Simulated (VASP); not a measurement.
# ZnO (ZnO (P6_3mc)) in VASP: single point with PBE

Aim: the single point of ZnO (ZnO (P6_3mc)) with PBE.

Program: VASP 6.6.1. These are calculated values, not measurements. Logs are shortened: lines on timing, memory, paths and dates and some standing lists are left out, and cuts for length are marked.

## 1. The cell of the first run

The typed cell holds 16 atoms: a = 6.560 Å, b = 6.560 Å, c = 5.294 Å, α = 90.00°, β = 90.00°, γ = 120.00°.

## 2. Single point, PBE

Contents of INCAR:

```
SYSTEM = ZnO
PREC = Accurate ; ENCUT = 600
EDIFF = 1E-6 ; ISMEAR = -1
SIGMA = 0.01 ; LREAL = .False.
LASPH = .True. ; NELM = 120
ALGO = Normal ; ISIF = 2
LWAVE = .False. ; LCHARG = .False.
GGA = PE ; NBANDS = 86
GGA_COMPAT = .False.
```

Contents of KPOINTS:

```
Automatic mesh
0
Gamma
  1 1 2
  0 0 0
```

Contents of POSCAR:

```
ZnO
1.0
    6.5598299800      0.0000000000      0.0000000000
   -3.2799149900      5.6809794100      0.0000000000
    0.0000000000      0.0000000000      5.2940484800
Zn O
8 8
Direct
    0.3349492311      0.1650003090      0.4998021017
    0.3349492311      0.6650003090      0.4998021017
    0.8349492311      0.1650003090      0.4998021017
    0.8349492311      0.6650003090      0.4998021017
    0.1650003090      0.3349492311      0.9998021017
    0.1650003090      0.8349492311      0.9998021017
    0.6650003090      0.3349492311      0.9998021017
    0.6650003090      0.8349492311      0.9998021017
    0.3325440422      0.1675064177      0.8805078983
    0.1675064177      0.3325440422      0.3805078983
    0.3325440422      0.6675064177      0.8805078983
    0.1675064177      0.8325440422      0.3805078983
    0.8325440422      0.1675064177      0.8805078983
    0.6675064177      0.3325440422      0.3805078983
    0.8325440422      0.6675064177      0.8805078983
    0.6675064177      0.8325440422      0.3805078983
```

Potentials or basis: VASP PAW PBE potentials, release 64 (Zn, O).

Run with:

```sh
$ cat potpaw_PBE.64/Zn/POTCAR potpaw_PBE.64/O/POTCAR > POTCAR
$ mpirun -np 1 vasp_std > vasp.out
```

OUTCAR:

```text
SYSTEM = ZnO
   PREC = Accurate
   ENCUT = 600
   EDIFF = 1E-6
   ISMEAR = -1
   LREAL = .False.
   LASPH = .True.
   NELM = 120
   ISIF = 2
   GGA = PE

 ion  position               nearest neighbor table
   1  0.335  0.165  0.500-  12 1.99  14 1.99  10 2.01   9 2.02
   2  0.335  0.665  0.500-  10 1.99  16 1.99  12 2.01  11 2.02
   3  0.835  0.165  0.500-  16 1.99  10 1.99  14 2.01  13 2.02
   4  0.835  0.665  0.500-  14 1.99  12 1.99  16 2.01  15 2.02
   5  0.165  0.335  1.000-  13 1.99  11 1.99   9 2.01  10 2.02
   6  0.165  0.835  1.000-  15 1.99   9 1.99  11 2.01  12 2.02
[... 8 lines left out ...]
  15  0.833  0.668  0.881-   6 1.99   7 1.99   8 2.01   4 2.02
  16  0.668  0.833  0.381-   3 1.99   2 1.99   4 2.01   8 2.02

  LATTYP: Found a hexagonal cell.
 ALAT       =     6.5598299800
 C/A-ratio  =     0.8070405020

  Lattice vectors:

 A1 = (   6.5598299800,   0.0000000000,   0.0000000000)
 A2 = (  -3.2799149900,   5.6809794100,   0.0000000000)
 A3 = (   0.0000000000,   0.0000000000,   5.2940484800)

Analysis of symmetry for initial positions (statically):
=====================================================================
 Subroutine PRICEL returns following result:

  LATTYP: Found a hexagonal cell.
 ALAT       =     3.2799149900
 C/A-ratio  =     1.6140810040

  Lattice vectors:

 A1 = (   3.2799149900,   0.0000000000,   0.0000000000)
 A2 = (  -1.6399574950,   2.8404897050,   0.0000000000)
 A3 = (   0.0000000000,   0.0000000000,   5.2940484800)

   4 primitive cells build up your supercell.

 Routine SETGRP: Setting up the symmetry group for a
 hexagonal supercell.

 Subroutine GETGRP returns: Found  2 space group operations
 (whereof  1 operations were pure point group operations)
 out of a pool of 24 trial point group operations.

The static configuration has the point symmetry C_1 .
 The point group associated with its full space group is C_1h.

Analysis of symmetry for dynamics (positions and initial velocities):
=====================================================================
 Subroutine PRICEL returns following result:

  LATTYP: Found a hexagonal cell.
 ALAT       =     3.2799149900
 C/A-ratio  =     1.6140810040

  Lattice vectors:

 A1 = (   3.2799149900,   0.0000000000,   0.0000000000)
 A2 = (  -1.6399574950,   2.8404897050,   0.0000000000)
 A3 = (   0.0000000000,   0.0000000000,   5.2940484800)

   4 primitive cells build up your supercell.

 Routine SETGRP: Setting up the symmetry group for a
 hexagonal supercell.

 Subroutine GETGRP returns: Found  2 space group operations
 (whereof  1 operations were pure point group operations)
 out of a pool of 24 trial point group operations.

The dynamic configuration has the point symmetry C_1 .
 The point group associated with its full space group is C_1h.

 Subroutine INISYM returns: Found  2 space group operations
 (whereof  1 operations are pure point group operations),
 and found     4 'primitive' translations

----------------------------------------------------------------------------------------

                                     Primitive cell

  volume of cell :      49.3223

  direct lattice vectors                    reciprocal lattice vectors
     3.279914990  0.000000000  0.000000000     0.304885951  0.176025986  0.000000000
    -1.639957495  2.840489705  0.000000000     0.000000000  0.352051971  0.000000000
     0.000000000  0.000000000  5.294048480     0.000000000  0.000000000  0.188891357

  length of vectors
     3.279914990  3.279914991  5.294048480     0.352051971  0.352051971  0.188891357

  position of ions in fractional coordinates (direct lattice)
     0.669898462  0.330000618  0.499802102
     0.330000618  0.669898462  0.999802102
     0.665088084  0.335012835  0.880507898
     0.335012835  0.665088084  0.380507898

  ion indices of the primitive-cell ions
   primitive index   ion index
                 1           1
                 2           5
                 3           9
                 4          10

----------------------------------------------------------------------------------------

 KPOINTS: Automatic mesh

Automatic generation of k-mesh.
 Grid dimensions read from file:
 generate k-points for:    1    1    2

 Generating k-lattice:

  Cartesian coordinates                     Fractional coordinates (reciprocal lattice)
     0.152442975  0.088012993  0.000000000     1.000000000  0.000000000  0.000000000
     0.000000000  0.176025986  0.000000000     0.000000000  1.000000000  0.000000000
     0.000000000  0.000000000  0.094445678     0.000000000  0.000000000  0.500000000

  Length of vectors
     0.176025986  0.176025986  0.094445678

  Shift w.r.t. Gamma in fractional coordinates (k-lattice)
     0.000000000  0.000000000  0.000000000

 Subroutine IBZKPT returns following result:
 ===========================================

 Found      2 irreducible k-points:

 Following reciprocal coordinates:
            Coordinates               Weight
  0.000000  0.000000  0.000000      1.000000
  0.000000  0.000000  0.500000      1.000000
   k-points           NKPTS =      2   k-points in BZ     NKDIM =      2   number of bands    NBANDS=     86
   number of dos      NEDOS =    301   number of ions     NIONS =     16
   total plane-waves  NPLWV = 122472
   dimension x,y,z NGX =    54 NGY =   54 NGZ =   42
   dimension x,y,z NGXF=   108 NGYF=  108 NGZF=   84
   ions per type =               8   8
   NGX,Y,Z   is equivalent  to a cutoff of  13.69, 13.69, 13.19 a.u.
   NGXF,Y,Z  is equivalent  to a cutoff of  27.37, 27.37, 26.38 a.u.
 SYSTEM =  ZnO
   PREC   = accura    normal or accurate (medium, high low for compatibility)
   ISTART =      0    job   : 0-new  1-cont  2-samecut
   ICHARG =      2    charge: 1-file 2-atom 10-const
   ISPIN  =      1    spin polarized calculation?
   LNONCOLLINEAR =      F non collinear calculations
   LSORBIT =      F    spin-orbit coupling
   LASPH  =      T    aspherical Exc in radial PAW
   ENCUT  =  600.0 eV  44.10 Ry    6.64 a.u.  13.10 13.10 10.57*2*pi/ulx,y,z
   NELM   =    120;   NELMIN=  2; NELMDL= -5     # of ELM steps
   EDIFF  = 0.1E-05   stopping-criterion for ELM
   LREAL  =      F    real-space projection
   EDIFFG = 0.1E-04   stopping-criterion for IOM
   NSW    =      0    number of steps for IOM
   IBRION =     -1    ionic relax: 0-MD 1-quasi-New 2-CG
   NFREE  =      0    steps in history (QN), initial steepest desc. (CG)
   ISIF   =      2    stress and relaxation
   ISYM   =      2    0-nonsym 1-usesym 2-fastsym
   POTIM  = 0.5000    time-step for ionic-motion
   TEBEG  =    0.0;   TEEND  =   0.0 temperature during run
   PSTRESS=    0.0 pullay stress
   NELECT =     144.0000    total number of electrons
   NUPDOWN=      -1.0000    fix difference up-down
   EMIN   =  10.00;   EMAX   =-10.00  energy-range for DOS
   EFERMI =   0.00;   METHOD = LEGACY
   ISMEAR =    -1;   SIGMA  =   0.01  broadening in eV -4-tet -1-fermi 0-gaus
   EFERMI_NEDOS =   21; number of points for ismear=-14 and -15
   IALGO  =     38    algorithm
   IMIX   =      4    mixing-type and parameters
     AMIX     =   0.40;   BMIX     =  1.00
     AMIX_MAG =   1.60;   BMIX_MAG =  1.00
  volume/ion in A,a.u.               =      12.33        83.21
  Fermi-wavevector in a.u.,A,eV,Ry     =   1.473990  2.785436 29.560635  2.172645
  Thomas-Fermi vector in A             =   2.588816
   LORBIT       =      0    0 simple, 1 ext, 2 COOP (PROOUT), +10 PAW based schemes
   GGA     = PE    functional components
   LHFCALC =     F    Hartree Fock is set to
   AEXX    =    0.0000 exact exchange contribution
   IVDW    =     0    specifies the selected vdW correction
   LEPSILON=     F    determine dielectric tensor
   LRPA    =     F    only Hartree local field effects (RPA)
 non-spin polarized calculation
  energy-cutoff  :      600.00
  volume of cell :      197.29
 maximum number of plane-waves:      6574
 NGX is ok and might be reduce to    54
   NGX = 27   NGY = 27   NGZ = 21

 number of electron     144.0000025 magnetization

 Free energy of the ion-electron system (eV)
  ---------------------------------------------------
  ext. energy  EPLUGINS =         0.00000000
  ---------------------------------------------------
  free energy    TOTEN  =       -68.37258209 eV

  energy without entropy =      -68.37258209  energy(sigma->0) =      -68.37258209

 E-fermi :   1.3580     XC(G=0): -10.6659

 val. band max:        1.1003275534   @ k =   0.0000   0.0000   0.0000
 cond. band min:       1.7133338944   @ k =   0.0000   0.0000   0.0000
 fundamental gap:      0.6130063409
 Fermi energy:         1.3580272416

 k-point     1 :       0.0000    0.0000    0.0000
  band No.  band energies     occupation
      1     -16.6930      2.00000
      2     -16.0398      2.00000
      3     -16.0398      2.00000
      4     -16.0382      2.00000
      5     -16.0096      2.00000
      6     -15.8331      2.00000
[... 76 lines left out ...]
     83       8.5593      0.00000
     84       9.1128      0.00000

 k-point     2 :       0.0000    0.0000    0.5000
  band No.  band energies     occupation
      1     -16.3604      2.00000
      2     -16.3604      2.00000
      3     -15.9274      2.00000
      4     -15.9274      2.00000
      5     -15.9258      2.00000
      6     -15.9258      2.00000
[... 76 lines left out ...]
     83       9.2593      0.00000
     84       9.2593      0.00000
 [bands above 84 left out]

------------------------ aborting loop because EDIFF is reached ----------------------------------------

  FORCE on cell =-STRESS in cart. coord.  units (eV):
  Direction    XX          YY          ZZ          XY          YZ          ZX
  --------------------------------------------------------------------------------------
  -------------------------------------------------------------------------------------
  Total        4.9869813      5.3401146     -2.9703510      0.3058224      0.0086111      0.0049716
  in kB       40.4990291     43.3668068    -24.1220734      2.4835683      0.0699307      0.0403743
  external PRESSURE =      19.9145875 kB  Pullay stress =       0.0000000 kB

 VOLUME and BASIS-vectors are now :
 -----------------------------------------------------------------------------
  energy-cutoff  :      600.00
  volume of cell :      197.29
      direct lattice vectors                 reciprocal lattice vectors
     6.559829980  0.000000000  0.000000000     0.152442975  0.088012993  0.000000000
    -3.279914990  5.680979410  0.000000000     0.000000000  0.176025986  0.000000000
     0.000000000  0.000000000  5.294048480     0.000000000  0.000000000  0.188891357

 POSITION                                       TOTAL-FORCE (eV/Angst)
 -----------------------------------------------------------------------------------
      1.65602      0.93736      2.64598        -0.062105      0.038390      0.181357
      0.01607      3.77785      2.64598        -0.062105      0.038390      0.181357
      4.93594      0.93736      2.64598        -0.062105      0.038390      0.181357
      3.29598      3.77785      2.64598        -0.062105      0.038390      0.181357
     -0.01623      1.90284      5.29300         0.064299     -0.034589      0.181357
     -1.65619      4.74333      5.29300         0.064299     -0.034589      0.181357
[... 8 lines left out ...]
      3.27198      3.79209      4.66145        -0.032603      0.016290     -0.181357
      1.64805      4.72967      2.01443         0.030409     -0.020090     -0.181357
 -----------------------------------------------------------------------------------
    total drift:                                0.000045      0.000079      0.002146

  FREE ENERGIE OF THE ION-ELECTRON SYSTEM (eV)
  ---------------------------------------------------
  free  energy   TOTEN  =       -68.3725820868 eV

  energy  without entropy=      -68.3725820868  energy(sigma->0) =      -68.37258209
```

Run time: 2.1 min. Hardware: 1 thread of AMD EPYC 7R13, shared host; peak memory 0.3 GiB.

What came out:

* Free energy: -68.3726 eV
* Pressure: 2.0 GPa
* Largest force: 0.196 eV/Å
* Band gap on the k mesh: 0.61 eV

Forces on the atoms (eV/Å):
```
Zn  -0.062  0.038  0.181
Zn  -0.062  0.038  0.181
Zn  -0.062  0.038  0.181
Zn  -0.062  0.038  0.181
Zn   0.064 -0.035  0.181
Zn   0.064 -0.035  0.181
Zn   0.064 -0.035  0.181
Zn   0.064 -0.035  0.181
O   -0.033  0.016 -0.181
O    0.030 -0.020 -0.181
O   -0.033  0.016 -0.181
O    0.030 -0.020 -0.181
O   -0.033  0.016 -0.181
O    0.030 -0.020 -0.181
O   -0.033  0.016 -0.181
O    0.030 -0.020 -0.181
```

Caveat: the k points lie up to 1.11 Å⁻¹ apart. A hybrid or GW would open this gap; PBE tends to underestimate it.
